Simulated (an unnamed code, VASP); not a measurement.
# Two plane-wave programs on Ir

The input INCAR:

```
ALGO = Normal
EDIFF = 1E-7
ENCUT = 520
ISIF = 2
ISMEAR = 1
LASPH = True
LCHARG = False
LREAL = False
LWAVE = False
NBANDS = 16
NELM = 100
PREC = Accurate
SIGMA = 0.1
```

The input KPOINTS:

```
k-points
0
Gamma
  14 14 8
```

File POSCAR:

```
Ir
1.0
    2.7513780000     -0.0068784450      0.0000000000
   -1.3816459075      2.3862022225      0.0000000000
    0.0000000000      0.0000000000      4.4622900000
Ir
2
Direct
    0.6666666667      0.3333333333      0.7500000000
    0.3333333333      0.6666666667      0.2500000000
```

Input for the unnamed code:

```yaml
crystal:
  lattice:
    - [2.751378, -0.0068784449999999995, 0.0]
    - [-1.3816459075, 2.3862022225, 0.0]
    - [0.0, 0.0, 4.46229]
  atoms:
    - { symbol: Ir, position: [0.6666666666666666, 0.3333333333333333, 0.75] }
    - { symbol: Ir, position: [0.3333333333333333, 0.6666666666666666, 0.25] }
basis:
  ecutwfc: 510.0
kpoints:
  mp_grid:
    grid: [14, 14, 8]
hamiltonian:
  xc: lda
scf:
  occupations:
    method: cold
    width: 0.1
output:
  stress: true
```

Alike in both runs: task single point; functional LDA; k mesh 14 × 14 × 8; no spin polarisation.

|  | VASP | unnamed code |
| --- | --- | --- |
| version | VASP 6.6.1 | unnamed code |
| potentials or method | VASP PAW LDA potentials, release 64 (Ir), cutoff 520 eV | plane waves, PAW |
| occupations | methfessel-paxton of order 1, width 0.1 eV | cold, width 0.1 eV |
| valence electrons in the cell | 18 | 34 |

The unnamed code gave:

* pressure (GPa): -18.0
* traceless stress, the component that is largest in VASP (GPa): 0.97

Estimate VASP's values.

pressure (GPa): -15.9; traceless stress, the component that is largest in VASP (GPa): 0.97.

LDA's correlation is that of Perdew and Zunger in VASP and of Perdew and Wang (1992) in the unnamed code. VASP's potentials hold 18 valence electrons a cell and the unnamed code's 34, so a difference there can come from the potentials and not from the codes.

Neither program's run includes spin-orbit coupling.
